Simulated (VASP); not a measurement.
# TiB2 (AlB2 type) (P6/mmm) in VASP: notebook

The runs below take TiB2 (AlB2 type) through relaxation of shape and atoms at fixed volume, relaxation of cell and atoms, single point, with PBE.

All numbers are computed with VASP 6.6.1; they aren't measurements. Logs are shortened: lines on timing, memory, paths and dates and some standing lists are left out, and cuts for length are marked.

## Step 1: The cell of the first run

The structure is hexagonal, space group P6/mmm (No. 191). Conventional cell: a = 2.906 Å, b = 2.906 Å, c = 3.089 Å, α = 90.00°, β = 90.00°, γ = 120.00°. Within 3.0 Å of Ti (site symmetry 6/mmm) lie 12 B at 2.28 Å and 6 Ti at 2.91 Å. B (site symmetry -6m2) has 3 B at 1.68 Å within 2.2 Å.

## Step 2: Relaxation of shape and atoms at fixed volume, PBE

Input file INCAR:

```
SYSTEM = TiB2
PREC = Accurate
ENCUT = 600
EDIFF = 1E-6
ISMEAR = -1
SIGMA = 0.08
LREAL = .FALSE.
LASPH = .TRUE.
NELM = 100
ALGO = Normal
ISIF = 4
LWAVE = .FALSE.
LCHARG = .FALSE.
GGA = PE
IBRION = 2
NSW = 50
EDIFFG = -0.005
```

Input file KPOINTS:

```
regular mesh
0
G
  11 11 9
  0 0 0
```

Input file POSCAR:

```
TiB2
1.0
    2.9057491799      0.0000000000      0.0000000000
   -1.4528745899      2.5164526068      0.0000000000
    0.0000000000      0.0000000000      3.0894817157
Ti B
1 2
Direct
    0.0000000000      0.0000000000      0.0000000000
    0.3333333333      0.6666666667      0.5000000000
    0.6666666667      0.3333333333      0.5000000000
```

Potentials or basis: VASP PAW PBE potentials, release 64 (Ti_sv, B).

Started as:

```bash
$ cat potpaw_PBE.64/Ti_sv/POTCAR potpaw_PBE.64/B/POTCAR > POTCAR
$ mpirun -np 1 vasp_std > vasp.out
```

OUTCAR:

```text
SYSTEM = TiB2
   PREC = Accurate
   ENCUT = 600
   EDIFF = 1E-6
   ISMEAR = -1
   LREAL = .FALSE.
   LASPH = .TRUE.
   NELM = 100
   ISIF = 4
   GGA = PE
   IBRION = 2
   NSW = 50
   EDIFFG = -0.005

 ion  position               nearest neighbor table
   1  0.000  0.000  0.000-   2 2.28   3 2.28   2 2.28   3 2.28   2 2.28   2 2.28   3 2.28   3 2.28
                             3 2.28   3 2.28   2 2.28   2 2.28
   2  0.333  0.667  0.500-   3 1.68   3 1.68   3 1.68   1 2.28   1 2.28   1 2.28   1 2.28   1 2.28
                             1 2.28
   3  0.667  0.333  0.500-   2 1.68   2 1.68   2 1.68   1 2.28   1 2.28   1 2.28   1 2.28   1 2.28
                             1 2.28

  LATTYP: Found a hexagonal cell.
 ALAT       =     2.9057491799
 C/A-ratio  =     1.0632306935

  Lattice vectors:

 A1 = (   2.9057491799,   0.0000000000,   0.0000000000)
 A2 = (  -1.4528745899,   2.5164526068,   0.0000000000)
 A3 = (   0.0000000000,   0.0000000000,   3.0894817157)

Analysis of symmetry for initial positions (statically):
=====================================================================
 Subroutine PRICEL returns:
 Original cell was already a primitive cell.

 Routine SETGRP: Setting up the symmetry group for a
 hexagonal supercell.

 Subroutine GETGRP returns: Found 24 space group operations
 (whereof 24 operations were pure point group operations)
 out of a pool of 24 trial point group operations.

The static configuration has the point symmetry D_6h.

Analysis of symmetry for dynamics (positions and initial velocities):
=====================================================================
 Subroutine PRICEL returns:
 Original cell was already a primitive cell.

 Routine SETGRP: Setting up the symmetry group for a
 hexagonal supercell.

 Subroutine GETGRP returns: Found 24 space group operations
 (whereof 24 operations were pure point group operations)
 out of a pool of 24 trial point group operations.

The dynamic configuration has the point symmetry D_6h.

 Subroutine INISYM returns: Found 24 space group operations
 (whereof 24 operations are pure point group operations),
 and found     1 'primitive' translations

----------------------------------------------------------------------------------------

                                     Primitive cell

  volume of cell :      22.5908

  direct lattice vectors                    reciprocal lattice vectors
     2.905749180  0.000000000  0.000000000     0.344145326  0.198692397  0.000000000
    -1.452874590  2.516452607  0.000000000     0.000000000  0.397384794  0.000000000
     0.000000000  0.000000000  3.089481716     0.000000000  0.000000000  0.323678886
[... 105 lines left out ...]
     AMIX     =   0.40;   BMIX     =  1.00
     AMIX_MAG =   1.60;   BMIX_MAG =  1.00
  volume/ion in A,a.u.               =       7.53        50.82
  Fermi-wavevector in a.u.,A,eV,Ry     =   1.517708  2.868052 31.340162  2.303437
  Thomas-Fermi vector in A             =   2.626927
   LORBIT       =      0    0 simple, 1 ext, 2 COOP (PROOUT), +10 PAW based schemes
   GGA     = PE    functional components
   LHFCALC =     F    Hartree Fock is set to
   AEXX    =    0.0000 exact exchange contribution
   IVDW    =     0    specifies the selected vdW correction
   LEPSILON=     F    determine dielectric tensor
   LRPA    =     F    only Hartree local field effects (RPA)
 conjugate gradient relaxation of ions
 non-spin polarized calculation
  energy-cutoff  :      600.00
  volume of cell :       22.59
 maximum number of plane-waves:       764
 NGX is ok and might be reduce to    24
   NGX = 11   NGY = 11   NGZ = 13

--------------------------------------- Ionic step        1  -------------------------------------------

 number of electron      17.9999998 magnetization

 Free energy of the ion-electron system (eV)
  ---------------------------------------------------
  ext. energy  EPLUGINS =         0.00000000
  ---------------------------------------------------
  free energy    TOTEN  =       -24.06806522 eV

  energy without entropy =      -24.06200254  energy(sigma->0) =      -24.06503388

------------------------ aborting loop because EDIFF is reached ----------------------------------------

  FORCE on cell =-STRESS in cart. coord.  units (eV):
  Direction    XX          YY          ZZ          XY          YZ          ZX
  --------------------------------------------------------------------------------------
  -------------------------------------------------------------------------------------
  Total        6.2811142      6.2811142      5.1358215      0.0000000      0.0000000     -0.0000000
  in kB      445.4662041    445.4662041    364.2403002      0.0000000      0.0000000     -0.0000000
  external PRESSURE =     418.3909028 kB  Pullay stress =       0.0000000 kB
[... 61 lines left out ...]
--------------------------------------- Ionic step        3  -------------------------------------------

 number of electron      17.9999998 magnetization

 Free energy of the ion-electron system (eV)
  ---------------------------------------------------
  ext. energy  EPLUGINS =         0.00000000
  ---------------------------------------------------
  free energy    TOTEN  =       -24.07405416 eV

  energy without entropy =      -24.06776638  energy(sigma->0) =      -24.07091027

 E-fermi :  11.4035     XC(G=0): -13.3971

 val. band max:       11.3955885772   @ k =   0.0909  -0.0000   0.3333
 cond. band min:      11.4203791771   @ k =   0.1818   0.1818   0.1111
 fundamental gap:      0.0247905999
 Fermi energy:        11.4035038866

 k-point     1 :       0.0000    0.0000    0.0000
  band No.  band energies     occupation
      1     -45.1693      2.00000
      2     -21.5314      2.00000
      3     -21.1556      2.00000
      4     -21.1556      2.00000
      5      -2.7176      2.00000
      6       8.4305      2.00000
      7       8.4305      2.00000
      8       9.0502      2.00000
      9       9.3273      2.00000
     10      13.7444      0.00000
     11      13.7444      0.00000
     12      15.8644      0.00000
     13      15.8644      0.00000
[... 354 lines left out ...]
  band No.  band energies     occupation
      1     -45.1241      2.00000
      2     -21.5223      2.00000
      3     -21.4324      2.00000
      4     -21.2282      2.00000
      5      -1.3859      2.00000
      6       6.1502      2.00000
      7       7.6749      2.00000
      8       7.9399      2.00000
      9      10.2335      2.00000
     10      12.3276      0.00002
     11      14.2040      0.00000
     12      14.7078      0.00000
     13      15.7706      0.00000

 [... further k-points ...]
[... 5 lines left out ...]
  --------------------------------------------------------------------------------------
  -------------------------------------------------------------------------------------
  Total        5.8036159      5.8036159      5.8081367      0.0000000     -0.0000000     -0.0000000
  in kB      411.6012958    411.6012958    411.9219215      0.0000000     -0.0000000     -0.0000000
  external PRESSURE =     411.7081710 kB  Pullay stress =       0.0000000 kB
[... 18 lines left out ...]
  FREE ENERGIE OF THE ION-ELECTRON SYSTEM (eV)
  ---------------------------------------------------
  free  energy   TOTEN  =       -24.0740541620 eV

  energy  without entropy=      -24.0677663819  energy(sigma->0) =      -24.07091027

 reached required accuracy - stopping structural energy minimisation
```

OSZICAR:

```text
N       E                     dE             d eps       ncg     rms          rms(c)
DAV:   1     0.141841331134E+03    0.14184E+03   -0.10281E+04  2080   0.179E+03
DAV:   2    -0.192716037161E+02   -0.16111E+03   -0.15664E+03  2140   0.425E+02
DAV:   3    -0.290728166943E+02   -0.98012E+01   -0.96644E+01  2913   0.993E+01
DAV:   4    -0.294403359827E+02   -0.36752E+00   -0.36718E+00  2649   0.175E+01
[... 20 lines left out ...]
DAV:   1    -0.240743810285E+02   -0.50973E-03   -0.19207E-02  2250   0.230E+00    0.139E-01
DAV:   2    -0.240741620848E+02    0.21894E-03   -0.10037E-03  2120   0.349E-01    0.816E-02
DAV:   3    -0.240740624091E+02    0.99676E-04   -0.11058E-04  2443   0.144E-01    0.219E-02
DAV:   4    -0.240740547705E+02    0.76386E-05   -0.16769E-05  2524   0.515E-02    0.373E-03
DAV:   5    -0.240740541620E+02    0.60853E-06   -0.14284E-06  1491   0.153E-02
   3 F= -.24074054E+02 E0= -.24070910E+02  d E =-.598894E-02
```

CONTCAR:

```text
TiB2
   1.00000000000000
     2.9210424757216007    0.0000000000049733   -0.0000000000000000
    -1.4605212378062300    2.5296969894832015   -0.0000000000000000
     0.0000000000000000    0.0000000000000000    3.0572160623439153
  Ti              B
     1     2
Direct
     0.0000000000000000    0.0000000000000000    0.0000000000000000
     0.3333333332999970    0.6666666667000030    0.5000000000000000
     0.6666666667000030    0.3333333332999970    0.5000000000000000

  0.00000000E+00  0.00000000E+00  0.00000000E+00
  0.00000000E+00  0.00000000E+00  0.00000000E+00
  0.00000000E+00  0.00000000E+00  0.00000000E+00
```

Wall time 21 s (1 thread of Intel Xeon 6975P-C (Granite Rapids), shared host); peak memory 0.16 GiB.

Results:

```yaml
Free_energy: -24.0741 eV
Energy_gained_by_relaxing: 2.0 meV/atom
Ionic_steps: 3
Pressure_after_relaxing: 41.2 GPa
Band_gap_on_the_k_mesh: zero (band 9 reaches 11.80 eV, above the bottom of band 10 at 11.17 eV)
```

The path:
```tsv
step	energy change (eV)	largest force (eV/Å)	pressure (GPa)	volume (Å³)
1	0.0000	0.0000	41.84	22.59
2	-0.0058	0.0000	41.06	22.59
3	-0.0060	0.0000	41.17	22.59
```

Final structure:
```cif
data_structure
_symmetry_space_group_name_H-M 'P 1'
_symmetry_Int_Tables_number 1
_cell_length_a 2.9210
_cell_length_b 2.9210
_cell_length_c 3.0572
_cell_angle_alpha 90.000
_cell_angle_beta 90.000
_cell_angle_gamma 120.000
_cell_volume 22.59
loop_
_atom_site_label
_atom_site_type_symbol
_atom_site_fract_x
_atom_site_fract_y
_atom_site_fract_z
_atom_site_occupancy
Ti1 Ti 0.00000 0.00000 0.00000 1
B1 B 0.33333 0.66667 0.50000 1
B2 B 0.66667 0.33333 0.50000 1
```

## Step 3: Relaxation of shape and atoms at fixed volume, PBE

This run uses another cell than the first one, of 8.04 Å³/atom, 1.068 times its volume.

Input file INCAR:

```
SYSTEM = TiB2
PREC = Accurate ; ENCUT = 600
EDIFF = 1E-6 ; ISMEAR = -1
SIGMA = 0.08 ; LREAL = .FALSE.
LASPH = .TRUE. ; NELM = 60
ALGO = Normal ; ISIF = 4
LWAVE = .FALSE. ; LCHARG = .FALSE.
GGA = PE ; IBRION = 2
NSW = 50 ; EDIFFG = -0.005
```

KPOINTS is that of step 2.

Input file POSCAR:

```
TiB2
1.0
    2.9703424214      0.0000000000      0.0000000000
   -1.4851712107      2.5723919949      0.0000000000
    0.0000000000      0.0000000000      3.1581592327
Ti B
1 2
Direct
    0.0000000000      0.0000000000      0.0000000000
    0.3333333333      0.6666666667      0.5000000000
    0.6666666667      0.3333333333      0.5000000000
```

Potentials or basis: VASP PAW PBE potentials, release 64 (Ti_sv, B).

Started as:

```bash
$ cat potpaw_PBE.64/Ti_sv/POTCAR potpaw_PBE.64/B/POTCAR > POTCAR
$ mpirun -np 1 vasp_std > vasp.out
```

Run time: 24 s. Hardware: 1 thread of Intel Xeon 6975P-C (Granite Rapids), shared host; peak memory 0.17 GiB.

Results (log left out):

```yaml
Free_energy: -24.3524 eV
Energy_gained_by_relaxing: 0.5 meV/atom
Ionic_steps: 3
Pressure_after_relaxing: 17.6 GPa
Band_gap_on_the_k_mesh: zero (band 9 reaches 10.93 eV, above the bottom of band 10 at 10.39 eV)
```

Step by step:
| step | energy change (eV) | largest force (eV/Å) | pressure (GPa) | volume (Å³) |
| --- | --- | --- | --- | --- |
| 1 | 0.0000 | 0.0000 | 17.96 | 24.13 |
| 2 | -0.0014 | 0.0000 | 17.61 | 24.13 |
| 3 | -0.0014 | 0.0000 | 17.63 | 24.13 |

Final structure:
```
CELL_PARAMETERS angstrom
2.97823 0.00000 0.00000
-1.48911 2.57922 0.00000
0.00000 0.00000 3.14146
ATOMIC_POSITIONS crystal
Ti 0.00000 0.00000 0.00000
B 0.33333 0.66667 0.50000
B 0.66667 0.33333 0.50000
```

Levels at points of the mesh, in eV from the Fermi level:
```csv
k point,band 6,band 7,band 8,band 9,band 10,band 11,band 12,band 13
"(0.00, 0.00, 0.00)",-2.77,-2.77,-2.20,-2.19,2.12,2.12,4.05,4.05
```

## Step 4: Relaxation of cell and atoms, PBE

This run uses another cell than the first one, of 10.00 Å³/atom, 1.328 times its volume.

Input file INCAR:

```
SYSTEM = TiB2
PREC = Accurate
ENCUT = 600
EDIFF = 1E-6
ISMEAR = -1
SIGMA = 0.08
LREAL = .False.
LASPH = .True.
NELM = 80
ALGO = Normal
ISIF = 3
LWAVE = .False.
LCHARG = .False.
GGA = PE
IBRION = 2
NSW = 60
EDIFFG = -0.005
```

Input file KPOINTS:

```
regular mesh
0
Gamma
  11 11 9
  0 0 0
```

Input file POSCAR:

```
TiB2
1.0
    3.1579068305      0.0000000000      0.0000000000
   -1.5789534152      2.7348275380      0.0000000000
    0.0000000000      0.0000000000      3.4736975135
Ti B
1 2
Direct
    0.0000000000      0.0000000000      0.0000000000
    0.3333333333      0.6666666667      0.5000000000
    0.6666666667      0.3333333333      0.5000000000
```

Started as:

```bash
$ cat potpaw_PBE.64/Ti_sv/POTCAR potpaw_PBE.64/B/POTCAR > POTCAR
$ mpirun -np 1 vasp_std > vasp.out
```

Run time: 1.8 min. Hardware: 1 thread of Intel Xeon 6975P-C (Granite Rapids), shared host; peak memory 0.19 GiB.

It converged, with:

- Free energy: -24.4376 eV
- Relaxed volume: 8.56 Å³/atom
- Relaxed cell: a = 3.033 Å, b = 3.033 Å, c = 3.225 Å, α = 90.00°, β = 90.00°, γ = 120.00°
- Space group after relaxing (to 0.05 Å): P6/mmm (No. 191)
- Energy gained by relaxing: 146.3 meV/atom
- Ionic steps: 8
- Pressure after relaxing: 0.0 GPa
- Band gap on the k mesh: zero (band 9 reaches 10.16 eV, above the bottom of band 10 at 9.72 eV)

Step by step:
```tsv
step	energy change (eV)	largest force (eV/Å)	pressure (GPa)	volume (Å³)
1	0.0000	0.0000	-28.20	30.00
2	-0.1399	0.0000	36.08	22.99
3	-0.4220	0.0000	-0.22	25.83
4	-0.4220	0.0000	0.52	25.75
5	-0.4388	0.0000	0.54	25.63
6	-0.4388	0.0000	0.56	25.63
7	-0.4389	0.0000	-0.45	25.73
8	-0.4389	0.0000	0.00	25.69
```

Final structure:
```
Ti B
1.0
     3.03270    0.00000    0.00000
    -1.51635    2.62639    0.00000
     0.00000    0.00000    3.22495
Ti B
1 2
Direct
  0.00000 0.00000 0.00000
  0.33333 0.66667 0.50000
  0.66667 0.33333 0.50000
```

Levels at points of the mesh, in eV from the Fermi level:
| k point | band 5 | band 6 | band 7 | band 8 | band 9 | band 10 | band 11 | band 12 | band 13 |
| --- | --- | --- | --- | --- | --- | --- | --- | --- | --- |
| (0.00, 0.00, 0.00) | -13.46 | -2.58 | -2.58 | -2.27 | -2.07 | 1.92 | 1.92 | 3.69 | 3.69 |

## Step 5: Single point, PBE

This run uses another cell than the first one, of 5.31 Å³/atom, 0.705 times its volume.

Input file INCAR:

```
PREC = Accurate
ENCUT = 520
EDIFF = 1E-6
ISMEAR = -1
SIGMA = 0.08
LREAL = False
LASPH = True
NELM = 80
ALGO = Normal
ISIF = 2
LWAVE = False
LCHARG = True
GGA = PE
LELF = True
LVHAR = True
NBANDS = 16
```

Input file KPOINTS:

```
regular mesh
0
Gamma
  11 11 9
```

Input file POSCAR:

```
TiB2
1.0
    2.6285180418      0.0000000000      0.0000000000
   -1.3142590209      2.2763633985      0.0000000000
    0.0000000000      0.0000000000      2.6600449154
Ti B
1 2
Direct
    0.0000000000      0.0000000000      0.0000000000
    0.3333333333      0.6666666667      0.5000000000
    0.6666666667      0.3333333333      0.5000000000
```

Started as:

```bash
$ cat potpaw_PBE.64/Ti_sv/POTCAR potpaw_PBE.64/B/POTCAR > POTCAR
$ mpirun -np 1 vasp_std > vasp.out
```

It took 16 s on 1 thread of Intel Xeon 6975P-C, shared host; peak memory 0.14 GiB.

It converged, with:

* Free energy: -18.2368 eV
* Pressure: 298.2 GPa
* Band gap on the k mesh: zero (band 9 reaches 17.08 eV, above the bottom of band 10 at 15.26 eV)

Stress tensor (GPa, compression positive):
```
298.58   0.00   0.00
  0.00 298.58   0.00
  0.00   0.00 297.47
```

Levels at points of the mesh, in eV from the Fermi level:
```
           k point  band 6  band 7  band 8  band 9  band 10  band 11  band 12  band 13
(0.00, 0.00, 0.00)   -4.21   -4.21   -3.42   -1.01     3.81     3.81     7.13     7.13
```

(Continued in part 2 of 2.)
